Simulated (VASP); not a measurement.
# ScInTeSe (P3m1) in VASP: a series of runs

Runs on ScInTeSe. Level: PBE. Tasks: single point.

Program: VASP 6.6.1. These are calculated values, not measurements. Logs are shortened: lines on timing, memory, paths and dates and some standing lists are left out, and cuts for length are marked.

## 1. The cell of the first run

Symmetry: P3m1, No. 156, trigonal system. The conventional cell has a = 4.999 Å, b = 4.999 Å, c = 5.514 Å, α = 90.00°, β = 90.00°, γ = 120.00°. Sc (site symmetry 3m) has 2 Se at 2.75 to 2.77 Å and 3 Te at 2.90 Å and 3 In at 3.45 Å within 3.6 Å. In (site symmetry 3m) has 3 Se at 3.01 Å and 3 Sc at 3.45 Å and 3 Te at 3.60 Å within 4.0 Å. Te (site symmetry 3m) has 3 Sc at 2.90 Å and 3 In at 3.60 Å within 3.8 Å. Se (site symmetry 3m) has 2 Sc at 2.75 to 2.77 Å and 3 In at 3.01 Å within 3.6 Å.

## 2. Single point, PBE

INCAR

```
PREC = Accurate
ENCUT = 500
EDIFF = 1E-6
ISMEAR = 0
SIGMA = 0.15
LREAL = F
LASPH = T
NELM = 120
ALGO = Normal
ISIF = 2
LWAVE = F
LCHARG = F
GGA = PE
NBANDS = 26
GGA_COMPAT = F
```

KPOINTS

```
Automatic mesh
0
Gamma
  3 3 3
```

POSCAR

```
ScInTeSe
1.0
    4.9988185667     -0.0000000029      0.0000000000
   -2.4994092808      4.3291038691      0.0000000000
    0.0000000000      0.0000000000      5.5138180562
Sc In Te Se
1 1 1 1
Direct
    0.6666666667      0.3333333333      0.5824491021
    0.0000000000      0.0000000000     -0.0747415789
    0.3333333333      0.6666666667      0.5346872624
    0.6666666667      0.3333333333      0.0806052144
```

Potentials or basis: VASP PAW PBE potentials, release 64 (Sc_sv, In_d, Te, Se).

The run is started by

```console
cat potpaw_PBE.64/Sc_sv/POTCAR potpaw_PBE.64/In_d/POTCAR potpaw_PBE.64/Te/POTCAR potpaw_PBE.64/Se/POTCAR > POTCAR
mpirun -np 1 vasp_std > vasp.out
```

OUTCAR:

```text
PREC = Accurate
   ENCUT = 500
   EDIFF = 1E-6
   ISMEAR = 0
   LREAL = F
   LASPH = T
   NELM = 120
   ISIF = 2
   GGA = PE

 ion  position               nearest neighbor table
   1  0.667  0.333  0.582-   4 2.75   4 2.77   3 2.90   3 2.90   3 2.90   2 3.45   2 3.45   2 3.45

   2  0.000  0.000  0.925-   4 3.01   4 3.01   4 3.01   1 3.45   1 3.45   1 3.45   3 3.60   3 3.60
                             3 3.60
   3  0.333  0.667  0.535-   1 2.90   1 2.90   1 2.90   2 3.60   2 3.60   2 3.60
   4  0.667  0.333  0.081-   1 2.75   1 2.77   2 3.01   2 3.01   2 3.01

  LATTYP: Found a hexagonal cell.
 ALAT       =     4.9988185667
 C/A-ratio  =     1.1030242412

  Lattice vectors:

 A1 = (   4.9988185667,  -0.0000000029,   0.0000000000)
 A2 = (  -2.4994092808,   4.3291038691,   0.0000000000)
 A3 = (   0.0000000000,   0.0000000000,   5.5138180562)

Analysis of symmetry for initial positions (statically):
=====================================================================
 Subroutine PRICEL returns:
 Original cell was already a primitive cell.

 Routine SETGRP: Setting up the symmetry group for a
 hexagonal supercell.

 Subroutine GETGRP returns: Found  6 space group operations
 (whereof  6 operations were pure point group operations)
 out of a pool of 24 trial point group operations.

The static configuration has the point symmetry C_3v.

Analysis of symmetry for dynamics (positions and initial velocities):
=====================================================================
 Subroutine PRICEL returns:
 Original cell was already a primitive cell.

 Routine SETGRP: Setting up the symmetry group for a
 hexagonal supercell.

 Subroutine GETGRP returns: Found  6 space group operations
 (whereof  6 operations were pure point group operations)
 out of a pool of 24 trial point group operations.

The dynamic configuration has the point symmetry C_3v.

 Subroutine INISYM returns: Found  6 space group operations
 (whereof  6 operations are pure point group operations),
 and found     1 'primitive' translations

----------------------------------------------------------------------------------------

                                     Primitive cell

  volume of cell :     119.3213

[... 69 lines left out ...]
   LNONCOLLINEAR =      F non collinear calculations
   LSORBIT =      F    spin-orbit coupling
   LASPH  =      T    aspherical Exc in radial PAW
   ENCUT  =  500.0 eV  36.75 Ry    6.06 a.u.   9.11  9.11 10.05*2*pi/ulx,y,z
   NELM   =    120;   NELMIN=  2; NELMDL= -5     # of ELM steps
   EDIFF  = 0.1E-05   stopping-criterion for ELM
   LREAL  =      F    real-space projection
   EDIFFG = 0.1E-04   stopping-criterion for IOM
   NSW    =      0    number of steps for IOM
   IBRION =     -1    ionic relax: 0-MD 1-quasi-New 2-CG
   NFREE  =      0    steps in history (QN), initial steepest desc. (CG)
   ISIF   =      2    stress and relaxation
   ISYM   =      2    0-nonsym 1-usesym 2-fastsym
   POTIM  = 0.5000    time-step for ionic-motion
   TEBEG  =    0.0;   TEEND  =   0.0 temperature during run
   PSTRESS=    0.0 pullay stress
   NELECT =      36.0000    total number of electrons
   NUPDOWN=      -1.0000    fix difference up-down
   EMIN   =  10.00;   EMAX   =-10.00  energy-range for DOS
   EFERMI =   0.00;   METHOD = LEGACY
   ISMEAR =     0;   SIGMA  =   0.15  broadening in eV -4-tet -1-fermi 0-gaus
   EFERMI_NEDOS =   21; number of points for ismear=-14 and -15
   IALGO  =     38    algorithm
   IMIX   =      4    mixing-type and parameters
     AMIX     =   0.40;   BMIX     =  1.00
     AMIX_MAG =   1.60;   BMIX_MAG =  1.00
  volume/ion in A,a.u.               =      29.83       201.30
  Fermi-wavevector in a.u.,A,eV,Ry     =   1.098002  2.074923 16.403293  1.205608
  Thomas-Fermi vector in A             =   2.234372
   LORBIT       =      0    0 simple, 1 ext, 2 COOP (PROOUT), +10 PAW based schemes
   GGA     = PE    functional components
   LHFCALC =     F    Hartree Fock is set to
   AEXX    =    0.0000 exact exchange contribution
   IVDW    =     0    specifies the selected vdW correction
   LEPSILON=     F    determine dielectric tensor
   LRPA    =     F    only Hartree local field effects (RPA)
 non-spin polarized calculation
 Gauss-broadening in eV      SIGMA  =   0.15
  energy-cutoff  :      500.00
  volume of cell :      119.32
 maximum number of plane-waves:      3045
   NGX = 19   NGY = 19   NGZ = 21

 number of electron      35.9999991 magnetization

 Free energy of the ion-electron system (eV)
  ---------------------------------------------------
  ext. energy  EPLUGINS =         0.00000000
  ---------------------------------------------------
  free energy    TOTEN  =       -18.42411867 eV

  energy without entropy =      -18.42101755  energy(sigma->0) =      -18.42256811

 E-fermi :   4.7665     XC(G=0):  -9.0579

 val. band max:        4.5308006855   @ k =   0.0000   0.3333   0.3333
 cond. band min:       4.9622941044   @ k =   0.3333   0.3333   0.0000
 fundamental gap:      0.4314934189
 Fermi energy:         4.7665186449

 k-point     1 :       0.0000    0.0000    0.0000
  band No.  band energies     occupation
      1     -46.0087      2.00000
      2     -24.6305      2.00000
      3     -24.6216      2.00000
      4     -24.6216      2.00000
      5      -9.8238      2.00000
      6      -9.7817      2.00000
[... 192 lines left out ...]
     25       8.7229      0.00000
     26       9.1183      0.00000

------------------------ aborting loop because EDIFF is reached ----------------------------------------

  FORCE on cell =-STRESS in cart. coord.  units (eV):
  Direction    XX          YY          ZZ          XY          YZ          ZX
  --------------------------------------------------------------------------------------
  -------------------------------------------------------------------------------------
  Total        0.1905767      0.1905767      0.0353425      0.0000000      0.0000000     -0.0000000
  in kB        2.5589545      2.5589545      0.4745591      0.0000000      0.0000000     -0.0000000
  external PRESSURE =       1.8641561 kB  Pullay stress =       0.0000000 kB

 VOLUME and BASIS-vectors are now :
 -----------------------------------------------------------------------------
  energy-cutoff  :      500.00
  volume of cell :      119.32
      direct lattice vectors                 reciprocal lattice vectors
     4.998818567 -0.000000003  0.000000000     0.200047269  0.115497344  0.000000000
    -2.499409281  4.329103869  0.000000000     0.000000000  0.230994689  0.000000000
     0.000000000  0.000000000  5.513818056     0.000000000  0.000000000  0.181362531

 POSITION                                       TOTAL-FORCE (eV/Angst)
 -----------------------------------------------------------------------------------
      2.49941      1.44303      3.21152        -0.000000     -0.000000      0.011564
      0.00000      0.00000      5.10171         0.000000      0.000000     -0.027654
      0.00000      2.88607      2.94817         0.000000      0.000000     -0.026656
      2.49941      1.44303      0.44444        -0.000000      0.000000      0.042746
 -----------------------------------------------------------------------------------
    total drift:                               -0.000001      0.000001     -0.000776

  FREE ENERGIE OF THE ION-ELECTRON SYSTEM (eV)
  ---------------------------------------------------
  free  energy   TOTEN  =       -18.4241186678 eV

  energy  without entropy=      -18.4210175473  energy(sigma->0) =      -18.42256811
```

It took 58 s on 1 thread of Intel Xeon 8259CL, shared host; peak memory 0.23 GiB.

What came out:

* Free energy: -18.4241 eV
* Pressure: 0.2 GPa
* Largest force: 0.043 eV/Å
* Band gap on the k mesh: 0.43 eV, indirect (least direct gap 0.55 eV)

Forces on the atoms (eV/Å):
```
Sc   0.000  0.000  0.012
In   0.000  0.000 -0.028
Te   0.000  0.000 -0.027
Se   0.000  0.000  0.043
```

Levels at points of the mesh, in eV from the valence-band top:
```
           k point  band 15  band 16  band 17  band 18  band 19  band 20  band 21  band 22
(0.00, 0.00, 0.00)    -2.34    -2.34    -2.32    -0.65     0.73     0.73     1.57     1.65
```

Caveat: the k points lie up to 0.48 Å⁻¹ apart; spin-orbit coupling is left out, which moves the levels of the heavy elements. As with any semilocal functional, this PBE gap is likely too small.

## 3. Single point, PBE

This run uses another cell than the first one, of 29.13 Å³/atom, 0.977 times its volume.

INCAR

```
PREC     = Accurate       # precision mode
ENCUT    = 500            # plane-wave cutoff, eV
EDIFF    = 1E-6           # SCF threshold, eV
ISMEAR   = 0              # smearing method
SIGMA    = 0.15           # smearing width, eV
LREAL    = F              # projectors in reciprocal space
LASPH    = T              # aspherical terms in the spheres
NELM     = 120            # most SCF steps
ALGO     = Normal         # electronic algorithm
ISIF     = 2              # what is computed and relaxed
LWAVE    = F              # write WAVECAR
LCHARG   = F              # write CHGCAR
GGA      = PE             # functional
NBANDS   = 26             # bands
GGA_COMPAT= F
```

KPOINTS

```
regular mesh
0
Gamma
  4 4 2
```

POSCAR

```
ScInTeSe
1.0
    4.1019006489      0.0000000028      0.0000000000
   -2.0509503268      3.5523501643      0.0000000000
    0.0000000000      0.0000000000      7.9969411776
Sc In Te Se
1 1 1 1
Direct
    0.6666666667      0.3333333333      0.3662066443
    0.6666666667      0.3333333333      0.8562559703
    0.3333333333      0.6666666667      0.1414667978
    0.0000000000      0.0000000000      0.5348310576
```

Potentials or basis: VASP PAW PBE potentials, release 64 (Sc_sv, In_d, Te, Se).

The run is started by

```console
cat potpaw_PBE.64/Sc_sv/POTCAR potpaw_PBE.64/In_d/POTCAR potpaw_PBE.64/Te/POTCAR potpaw_PBE.64/Se/POTCAR > POTCAR
mpirun -np 1 vasp_std > vasp.out
```

OUTCAR:

```text
PREC = Accurate
   ENCUT = 500
   EDIFF = 1E-6
   ISMEAR = 0
   LREAL = F
   LASPH = T
   NELM = 120
   ISIF = 2
   GGA = PE

 ion  position               nearest neighbor table
   1  0.667  0.333  0.366-   4 2.73   4 2.73   4 2.73   3 2.97   3 2.97   3 2.97
   2  0.667  0.333  0.856-   3 3.29   3 3.29   3 3.29
   3  0.333  0.667  0.141-   1 2.97   1 2.97   1 2.97   2 3.29   2 3.29   2 3.29
   4  0.000  0.000  0.535-   1 2.73   1 2.73   1 2.73

  LATTYP: Found a hexagonal cell.
[... 411 lines left out ...]

  FORCE on cell =-STRESS in cart. coord.  units (eV):
  Direction    XX          YY          ZZ          XY          YZ          ZX
  --------------------------------------------------------------------------------------
  -------------------------------------------------------------------------------------
  Total        0.1025421      0.1025421      0.0547610      0.0000000      0.0000000      0.0000000
  in kB        1.4098990      1.4098990      0.7529350      0.0000000      0.0000000      0.0000000
  external PRESSURE =       1.1909110 kB  Pullay stress =       0.0000000 kB

 VOLUME and BASIS-vectors are now :
 -----------------------------------------------------------------------------
  energy-cutoff  :      500.00
  volume of cell :      116.53
      direct lattice vectors                 reciprocal lattice vectors
     4.101900649  0.000000003  0.000000000     0.243789425  0.140751890  0.000000000
    -2.050950327  3.552350164  0.000000000    -0.000000000  0.281503780  0.000000000
     0.000000000  0.000000000  7.996941178     0.000000000  0.000000000  0.125047812

 POSITION                                       TOTAL-FORCE (eV/Angst)
 -----------------------------------------------------------------------------------
      2.05095      1.18412      2.92853         0.000000     -0.000000      0.014056
      2.05095      1.18412      6.84743        -0.000000     -0.000000     -0.067707
     -0.00000      2.36823      1.13130        -0.000000      0.000000      0.012635
      0.00000      0.00000      4.27701        -0.000000      0.000000      0.041016
 -----------------------------------------------------------------------------------
    total drift:                               -0.000000      0.000000      0.001530

  FREE ENERGIE OF THE ION-ELECTRON SYSTEM (eV)
  ---------------------------------------------------
  free  energy   TOTEN  =       -19.3960391620 eV

  energy  without entropy=      -19.3888045716  energy(sigma->0) =      -19.39242187
```

OSZICAR:

```text
N       E                     dE             d eps       ncg     rms          rms(c)
DAV:   1     0.382159749762E+03    0.38216E+03   -0.16020E+04   416   0.138E+03
DAV:   2     0.188606738466E+02   -0.36330E+03   -0.35581E+03   416   0.418E+02
DAV:   3    -0.191108643514E+02   -0.37972E+02   -0.37171E+02   530   0.144E+02
DAV:   4    -0.214137720674E+02   -0.23029E+01   -0.22891E+01   584   0.368E+01
DAV:   5    -0.215101364769E+02   -0.96364E-01   -0.96307E-01   632   0.786E+00    0.832E+00
DAV:   6    -0.194628587587E+02    0.20473E+01   -0.53544E+00   636   0.210E+01    0.374E+00
DAV:   7    -0.194055390710E+02    0.57320E-01   -0.51077E-01   608   0.414E+00    0.199E+00
DAV:   8    -0.193950045850E+02    0.10534E-01   -0.97585E-02   564   0.193E+00    0.539E-01
DAV:   9    -0.193955818294E+02   -0.57724E-03   -0.16234E-02   542   0.107E+00    0.313E-01
DAV:  10    -0.193958425411E+02   -0.26071E-03   -0.22340E-03   606   0.423E-01    0.211E-01
DAV:  11    -0.193960012880E+02   -0.15875E-03   -0.41958E-04   558   0.140E-01    0.388E-02
DAV:  12    -0.193960354146E+02   -0.34127E-04   -0.61741E-05   518   0.636E-02    0.225E-02
DAV:  13    -0.193960383951E+02   -0.29805E-05   -0.91474E-06   512   0.213E-02    0.158E-02
DAV:  14    -0.193960391620E+02   -0.76691E-06   -0.29426E-06   378   0.102E-02
   1 F= -.19396039E+02 E0= -.19392422E+02  d E =-.723459E-02
```

Wall time 55 s (1 thread of Intel Xeon 8259CL, shared host); peak memory 0.24 GiB.

What came out:

```
Free energy            : -19.3960 eV
Pressure               : 0.1 GPa
Largest force          : 0.068 eV/Å
Band gap on the k mesh : zero (band 18 reaches 5.23 eV, above the bottom of band 19 at 4.79 eV)
```

Forces on the atoms (eV/Å):
```
Sc   0.000  0.000  0.014
In   0.000  0.000 -0.068
Te   0.000  0.000  0.013
Se   0.000  0.000  0.041
```

Caveat: the k points lie up to 0.44 Å⁻¹ apart; spin-orbit coupling is left out, which moves the levels of the heavy elements.
